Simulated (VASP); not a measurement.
# Li5NbO5 (C2/m) in VASP: a series of runs

Runs on Li5NbO5. Level: LDA. Tasks: single point.

All numbers are computed with VASP 6.6.1; they aren't measurements. Logs are shortened: lines on timing, memory, paths and dates and some standing lists are left out, and cuts for length are marked.

**1. The cell of the first run**

Symmetry: C2/m, No. 12, monoclinic system. The conventional cell has a = 9.232 Å, b = 3.860 Å, c = 5.542 Å, α = 90.00°, β = 108.73°, γ = 90.00°. Li (site symmetry m) has 5 O at 1.83 to 2.25 Å within 2.4 Å. Within 3.0 Å of Li (site symmetry m) lie 5 O at 1.89 to 2.14 Å and 8 Li at 2.49 to 2.93 Å and 3 Nb at 2.71 to 2.88 Å. Within 2.6 Å of Li (site symmetry 2/m) lie 4 O at 1.88 to 2.02 Å and 2 Li at 2.53 Å. Within 2.5 Å of Nb (site symmetry 2/m) lie 6 O at 1.91 to 1.93 Å. Within 2.4 Å of O (site symmetry m) lie 5 Li at 1.83 to 1.97 Å and 1 Nb at 1.91 Å. Within 2.5 Å of O (site symmetry m) lie 5 Li at 1.86 to 2.02 Å and 1 Nb at 1.91 Å. Within 2.6 Å of O (site symmetry 2/m) lie 2 Nb at 1.93 Å and 4 Li at 2.14 to 2.25 Å.

**2. Single point, LDA**

Input file INCAR:

```
ALGO = Normal ; EDIFF = 1E-6
ENCUT = 750 ; GGA = CA
GGA_COMPAT = False ; ISIF = 2
ISMEAR = 0 ; LASPH = True
LCHARG = False ; LREAL = False
LWAVE = False ; NBANDS = 40
NELM = 120 ; PREC = Accurate
SIGMA = 0.05
```

Input file KPOINTS:

```
k-points
0
Gamma
  6 6 4
```

Input file POSCAR:

```
Li5NbO5
1.0
    4.6158404673     -1.9301716644      0.0016854758
    4.6158404673      1.9301716644      0.0016854758
   -1.7816238942      0.0000000000      5.2478719483
Li Nb O
5 1 5
Direct
    0.7109411516      0.7109411516      0.3440026628
    0.6906897028      0.6906897028      0.8611561737
    0.0000000000      0.0000000000      0.5000000000
    0.3093102972      0.3093102972      0.1388438263
    0.2890588484      0.2890588484      0.6559973372
    0.0000000000      0.0000000000      0.0000000000
    0.8518447009      0.8518447009      0.1741806758
    0.8410908504      0.8410908504      0.6794328431
    0.5000000000      0.5000000000      0.0000000000
    0.1589091496      0.1589091496      0.3205671569
    0.1481552991      0.1481552991      0.8258193242
```

Potentials or basis: VASP PAW LDA potentials, release 64 (Li_sv, Nb_sv, O).

Started as:

```
cat potpaw_LDA.64/Li_sv/POTCAR potpaw_LDA.64/Nb_sv/POTCAR potpaw_LDA.64/O/POTCAR > POTCAR
mpirun -np 1 vasp_std > vasp.out
```

OUTCAR:

```text
EDIFF = 1E-6
   ENCUT = 750
   GGA = CA
   ISIF = 2
   ISMEAR = 0
   LASPH = True
   LREAL = False
   NELM = 120
   PREC = Accurate

 ion  position               nearest neighbor table
   1  0.711  0.711  0.344-   7 1.83   8 1.86  10 1.98  10 1.98   9 2.25   3 2.53   5 2.54   5 2.54
                             4 2.55   4 2.55
   2  0.691  0.691  0.861-   7 1.89   8 1.96  11 1.97  11 1.97   9 2.14   4 2.49   4 2.49   5 2.55
                             5 2.55   6 2.71
   3  0.000  0.000  0.500-   7 1.88  11 1.88  10 2.02   8 2.02   1 2.53   5 2.53   6 2.77   6 2.77

   4  0.309  0.309  0.139-  11 1.89  10 1.96   7 1.97   7 1.97   9 2.14   2 2.49   2 2.49   1 2.55
                             1 2.55   6 2.71
   5  0.289  0.289  0.656-  11 1.83  10 1.86   8 1.98   8 1.98   9 2.25   3 2.53   1 2.54   1 2.54
                             2 2.55   2 2.55
   6  0.000  0.000  0.000-   8 1.91  10 1.91   7 1.91  11 1.91   9 1.93   9 1.93   2 2.71   4 2.71
                             3 2.77   3 2.77
   7  0.852  0.852  0.174-   1 1.83   3 1.88   2 1.89   6 1.91   4 1.97   4 1.97
   8  0.841  0.841  0.679-   1 1.86   6 1.91   2 1.96   5 1.98   5 1.98   3 2.02
   9  0.500  0.500  0.000-   6 1.93   6 1.93   2 2.14   4 2.14   1 2.25   5 2.25
  10  0.159  0.159  0.321-   5 1.86   6 1.91   4 1.96   1 1.98   1 1.98   3 2.02
  11  0.148  0.148  0.826-   5 1.83   3 1.88   4 1.89   6 1.91   2 1.97   2 1.97

  LATTYP: Found a base centered monoclinic cell.
 ALAT       =     9.2316815501
 B/A-ratio  =     0.4181625317
 C/A-ratio  =     0.6003296657
 COS(beta)  =    -0.3211278814

  Lattice vectors:

 A1 = (   4.6158404673,  -1.9301716644,   0.0016854758)
 A2 = (   4.6158404673,   1.9301716644,   0.0016854758)
 A3 = (  -1.7816238942,   0.0000000000,   5.2478719483)

Analysis of symmetry for initial positions (statically):
=====================================================================
 Subroutine PRICEL returns:
 Original cell was already a primitive cell.

 Routine SETGRP: Setting up the symmetry group for a
 base centered monoclinic supercell.

 Subroutine GETGRP returns: Found  4 space group operations
 (whereof  4 operations were pure point group operations)
 out of a pool of  4 trial point group operations.

The static configuration has the point symmetry C_2h.

Analysis of symmetry for dynamics (positions and initial velocities):
=====================================================================
 Subroutine PRICEL returns:
 Original cell was already a primitive cell.

 Routine SETGRP: Setting up the symmetry group for a
 base centered monoclinic supercell.

 Subroutine GETGRP returns: Found  4 space group operations
 (whereof  4 operations were pure point group operations)
 out of a pool of  4 trial point group operations.

The dynamic configuration has the point symmetry C_2h.

 Subroutine INISYM returns: Found  4 space group operations
 (whereof  4 operations are pure point group operations),
 and found     1 'primitive' translations

----------------------------------------------------------------------------------------

                                     Primitive cell

  volume of cell :      93.5220

  direct lattice vectors                    reciprocal lattice vectors
     4.615840467 -1.930171664  0.001685476     0.108309208 -0.259044317  0.036770385
     4.615840467  1.930171664  0.001685476     0.108309208  0.259044317  0.036770385
    -1.781623894  0.000000000  5.247871948    -0.000069572  0.000000000  0.190529811

  length of vectors
     5.003153877  5.003153877  5.542052299     0.283172922  0.283172922  0.190529823

  position of ions in fractional coordinates (direct lattice)
     0.710941152  0.710941152  0.344002663
     0.690689703  0.690689703  0.861156174
     0.000000000  0.000000000  0.500000000
     0.309310297  0.309310297  0.138843826
     0.289058848  0.289058848  0.655997337
     0.000000000  0.000000000  0.000000000
     0.851844701  0.851844701  0.174180676
     0.841090850  0.841090850  0.679432843
     0.500000000  0.500000000  1.000000000
     0.158909150  0.158909150  0.320567157
     0.148155299  0.148155299  0.825819324

  ion indices of the primitive-cell ions
   primitive index   ion index
                 1           1
                 2           2
                 3           3
                 4           4
                 5           5
                 6           6
                 7           7
                 8           8
                 9           9
                10          10
                11          11

----------------------------------------------------------------------------------------

 KPOINTS: k-points

Automatic generation of k-mesh.
 Grid dimensions read from file:
 generate k-points for:    6    6    4

 Generating k-lattice:

  Cartesian coordinates                     Fractional coordinates (reciprocal lattice)
     0.018051535 -0.043174053  0.006128398     0.166666667 -0.000000000  0.000000000
     0.018051535  0.043174053  0.006128398    -0.000000000  0.166666667  0.000000000
    -0.000017393  0.000000000  0.047632453    -0.000000000 -0.000000000  0.250000000

  Length of vectors
     0.047195487  0.047195487  0.047632456

  Shift w.r.t. Gamma in fractional coordinates (k-lattice)
     0.000000000  0.000000000  0.000000000

 Subroutine IBZKPT returns following result:
 ===========================================

 Found     47 irreducible k-points:

 Following reciprocal coordinates:
            Coordinates               Weight
  0.000000  0.000000  0.000000      1.000000
  0.166667 -0.000000  0.000000      4.000000
  0.333333  0.000000  0.000000      4.000000
  0.500000 -0.000000  0.000000      2.000000
  0.166667  0.166667  0.000000      2.000000
  0.333333  0.166667  0.000000      4.000000
[... 16 lines left out ...]
 -0.333333  0.166667  0.250000      4.000000
 -0.166667  0.166667  0.250000      4.000000
 [... further k-points ...]
   k-points           NKPTS =     47   k-points in BZ     NKDIM =     47   number of bands    NBANDS=     40
   number of dos      NEDOS =    301   number of ions     NIONS =     11
   total plane-waves  NPLWV = 115200
   dimension x,y,z NGX =    48 NGY =   48 NGZ =   50
   dimension x,y,z NGXF=    96 NGYF=   96 NGZF=  100
   ions per type =               5   1   5
   NGX,Y,Z   is equivalent  to a cutoff of  15.95, 15.95, 15.00 a.u.
   NGXF,Y,Z  is equivalent  to a cutoff of  31.90, 31.90, 30.00 a.u.
 SYSTEM =  unknown system
   PREC   = accura    normal or accurate (medium, high low for compatibility)
   ISTART =      0    job   : 0-new  1-cont  2-samecut
   ICHARG =      2    charge: 1-file 2-atom 10-const
   ISPIN  =      1    spin polarized calculation?
   LNONCOLLINEAR =      F non collinear calculations
   LSORBIT =      F    spin-orbit coupling
   LASPH  =      T    aspherical Exc in radial PAW
   ENCUT  =  750.0 eV  55.12 Ry    7.42 a.u.  11.17 11.17 12.38*2*pi/ulx,y,z
   NELM   =    120;   NELMIN=  2; NELMDL= -5     # of ELM steps
   EDIFF  = 0.1E-05   stopping-criterion for ELM
   LREAL  =      F    real-space projection
   EDIFFG = 0.1E-04   stopping-criterion for IOM
   NSW    =      0    number of steps for IOM
   IBRION =     -1    ionic relax: 0-MD 1-quasi-New 2-CG
   NFREE  =      0    steps in history (QN), initial steepest desc. (CG)
   ISIF   =      2    stress and relaxation
   ISYM   =      2    0-nonsym 1-usesym 2-fastsym
   POTIM  = 0.5000    time-step for ionic-motion
   TEBEG  =    0.0;   TEEND  =   0.0 temperature during run
   PSTRESS=    0.0 pullay stress
   NELECT =      58.0000    total number of electrons
   NUPDOWN=      -1.0000    fix difference up-down
   EMIN   =  10.00;   EMAX   =-10.00  energy-range for DOS
   EFERMI =   0.00;   METHOD = LEGACY
   ISMEAR =     0;   SIGMA  =   0.05  broadening in eV -4-tet -1-fermi 0-gaus
   EFERMI_NEDOS =   21; number of points for ismear=-14 and -15
   IALGO  =     38    algorithm
   IMIX   =      4    mixing-type and parameters
     AMIX     =   0.40;   BMIX     =  1.00
     AMIX_MAG =   1.60;   BMIX_MAG =  1.00
  volume/ion in A,a.u.               =       8.50        57.37
  Fermi-wavevector in a.u.,A,eV,Ry     =   1.396088  2.638224 26.518607  1.949063
  Thomas-Fermi vector in A             =   2.519477
   LORBIT       =      0    0 simple, 1 ext, 2 COOP (PROOUT), +10 PAW based schemes
   GGA     = CA    functional components
   LHFCALC =     F    Hartree Fock is set to
   AEXX    =    0.0000 exact exchange contribution
   IVDW    =     0    specifies the selected vdW correction
   LEPSILON=     F    determine dielectric tensor
   LRPA    =     F    only Hartree local field effects (RPA)
 non-spin polarized calculation
 Gauss-broadening in eV      SIGMA  =   0.05
  energy-cutoff  :      750.00
  volume of cell :       93.52
 maximum number of plane-waves:      4390
 NGX is ok and might be reduce to    48

 number of electron      58.0000002 magnetization

 Free energy of the ion-electron system (eV)
  ---------------------------------------------------
  ext. energy  EPLUGINS =         0.00000000
  ---------------------------------------------------
  free energy    TOTEN  =       -76.03585197 eV

  energy without entropy =      -76.03585197  energy(sigma->0) =      -76.03585197

 E-fermi :   3.6543     XC(G=0): -11.1007

 val. band max:        3.4314529679   @ k =   0.0000   0.0000   0.0000
 cond. band min:       6.8453315477   @ k =   0.0000   0.0000   0.0000
 fundamental gap:      3.4138785799
 Fermi energy:         3.6542685497

 k-point     1 :       0.0000    0.0000    0.0000
  band No.  band energies     occupation
      1     -50.1866      2.00000
      2     -38.5543      2.00000
      3     -38.3386      2.00000
      4     -38.2630      2.00000
      5     -37.8372      2.00000
      6     -37.7800      2.00000
[... 32 lines left out ...]
     39      14.5841      0.00000
[... 988 lines left out ...]
     39      14.7399      0.00000
     40      14.9753      0.00000

 [... further k-points ...]

------------------------ aborting loop because EDIFF is reached ----------------------------------------

  FORCE on cell =-STRESS in cart. coord.  units (eV):
  Direction    XX          YY          ZZ          XY          YZ          ZX
  --------------------------------------------------------------------------------------
  -------------------------------------------------------------------------------------
  Total        9.2425292      8.6499531      9.5358251      0.0000000      0.0000000      0.0748669
  in kB      158.3389017    148.1871507    163.3635168      0.0000000      0.0000000      1.2825866
  external PRESSURE =     156.6298564 kB  Pullay stress =       0.0000000 kB

 VOLUME and BASIS-vectors are now :
 -----------------------------------------------------------------------------
  energy-cutoff  :      750.00
  volume of cell :       93.52
      direct lattice vectors                 reciprocal lattice vectors
     4.615840467 -1.930171664  0.001685476     0.108309208 -0.259044317  0.036770385
     4.615840467  1.930171664  0.001685476     0.108309208  0.259044317  0.036770385
    -1.781623894  0.000000000  5.247871948    -0.000069572  0.000000000  0.190529811

 POSITION                                       TOTAL-FORCE (eV/Angst)
 -----------------------------------------------------------------------------------
      5.95030      0.00000      1.80768        -0.177260     -0.000000      0.007554
      4.84197      0.00000      4.52157        -0.113577     -0.000000     -0.134553
     -0.89081      0.00000      2.62394        -0.000000     -0.000000      0.000000
      2.60809      0.00000      0.72968         0.113577     -0.000000      0.134553
      1.49976      0.00000      3.44356         0.177260     -0.000000     -0.007554
      0.00000      0.00000      0.00000        -0.000000      0.000000      0.000000
      7.55363      0.00000      0.91695        -1.090538     -0.000000      0.607541
      6.55419      0.00000      3.56841        -0.577928     -0.000000     -1.157567
      4.61584      0.00000      0.00169         0.000000     -0.000000      0.000000
      0.89587      0.00000      1.68283         0.577928     -0.000000      1.157567
     -0.10358      0.00000      4.33429         1.090538     -0.000000     -0.607541
 -----------------------------------------------------------------------------------
    total drift:                                0.000000      0.000000      0.000000

  FREE ENERGIE OF THE ION-ELECTRON SYSTEM (eV)
  ---------------------------------------------------
  free  energy   TOTEN  =       -76.0358519715 eV

  energy  without entropy=      -76.0358519715  energy(sigma->0) =      -76.03585197
```

Wall time 11 min (1 thread of Oxide Virtual Turin-like, shared host); peak memory 0.39 GiB.

What came out:

- Free energy: -76.0359 eV
- Pressure: 15.7 GPa
- Largest force: 1.294 eV/Å
- Band gap on the k mesh: 3.41 eV

Forces in eV/Å, atoms in the order of the input:
```
Li  -0.177  0.000  0.008
Li  -0.114  0.000 -0.135
Li   0.000  0.000  0.000
Li   0.114  0.000  0.135
Li   0.177  0.000 -0.008
Nb   0.000  0.000  0.000
O   -1.091  0.000  0.608
O   -0.578  0.000 -1.158
O    0.000  0.000  0.000
O    0.578  0.000  1.158
O    1.091  0.000 -0.608
```

Stress tensor (GPa, compression positive):
```
15.83  0.00  0.13
 0.00 14.82  0.00
 0.13  0.00 16.34
```

Caveat: the cell stands under pressure; forces of over 1 eV/Å act on the atoms, so gaps and moduli don't describe the material at rest.

**3. Single point, LDA**

Input file INCAR:

```
SYSTEM = Li5NbO5
PREC = Accurate ; ENCUT = 750
EDIFF = 1E-6 ; ISMEAR = -4
SIGMA = 0.05 ; LREAL = .FALSE.
LASPH = .TRUE. ; NELM = 120
ALGO = Normal ; ISIF = 2
LWAVE = .FALSE. ; LCHARG = .TRUE.
LELF = .TRUE. ; LVHAR = .TRUE.
NBANDS = 40 ; GGA_COMPAT = .FALSE.
```

Input file KPOINTS:

```
Automatic mesh
0
G
  6 6 4
  0 0 0
```

Changes to POSCAR since step 2:

```diff
@@ -14,3 +14,3 @@
     0.0000000000      0.0000000000      0.0000000000
-    0.8518447009      0.8518447009      0.1741806758
+    0.8418325166      0.8418325166      0.1688249659
     0.8410908504      0.8410908504      0.6794328431
@@ -18,2 +18,2 @@
     0.1589091496      0.1589091496      0.3205671569
-    0.1481552991      0.1481552991      0.8258193242
+    0.1581674834      0.1581674834      0.8311750341
```

Potentials or basis: VASP PAW LDA potentials, release 64 (Li_sv, Nb_sv, O).

Started as:

```
cat potpaw_LDA.64/Li_sv/POTCAR potpaw_LDA.64/Nb_sv/POTCAR potpaw_LDA.64/O/POTCAR > POTCAR
mpirun -np 1 vasp_std > vasp.out
```

Wall time 12 min (1 thread of Oxide Virtual Turin-like, shared host); peak memory 0.39 GiB.

It converged, with:

- Free energy: -76.0135 eV
- Pressure: 13.0 GPa
- Largest force: 1.081 eV/Å
- Band gap on the k mesh: 3.18 eV (least direct gap 3.25 eV)

Forces on the atoms (eV/Å):
```
Li  -0.355  0.000  0.077
Li  -0.114  0.000 -0.208
Li   0.000  0.000  0.000
Li   0.114  0.000  0.208
Li   0.355  0.000 -0.077
Nb   0.000  0.000  0.000
O    0.966  0.000  0.468
O   -0.166  0.000 -1.068
O    0.000  0.000  0.000
O    0.166  0.000  1.068
O   -0.966  0.000 -0.468
```

Stress tensor (GPa, compression positive):
```
 9.25  0.00  2.21
 0.00 14.64  0.00
 2.21  0.00 15.14
```

Levels at points of the mesh, in eV from the valence-band top:
| k point | band 27 | band 28 | band 29 | band 30 | band 31 | band 32 |
| --- | --- | --- | --- | --- | --- | --- |
| (0.00, 0.00, 0.00) | -0.57 | -0.16 | 0.00 | 3.33 | 3.55 | 4.66 |
| (0.50, 0.00, 0.00) | -0.38 | -0.27 | -0.21 | 4.44 | 4.77 | 5.38 |
| (0.50, 0.50, 0.00) | -1.22 | -0.64 | -0.06 | 3.20 | 3.71 | 4.01 |
| (0.00, 0.00, 0.50) | -0.93 | -0.65 | -0.26 | 3.48 | 3.99 | 4.84 |
| (0.50, 0.00, 0.50) | -0.54 | -0.53 | -0.34 | 4.70 | 5.20 | 5.54 |
| (0.50, 0.50, 0.50) | -0.77 | -0.61 | -0.23 | 3.18 | 3.56 | 4.75 |

Caveat: the stress differs along the axes, from 9 to 15 GPa; forces of over 1 eV/Å act on the atoms, so gaps and moduli don't describe the material at rest.
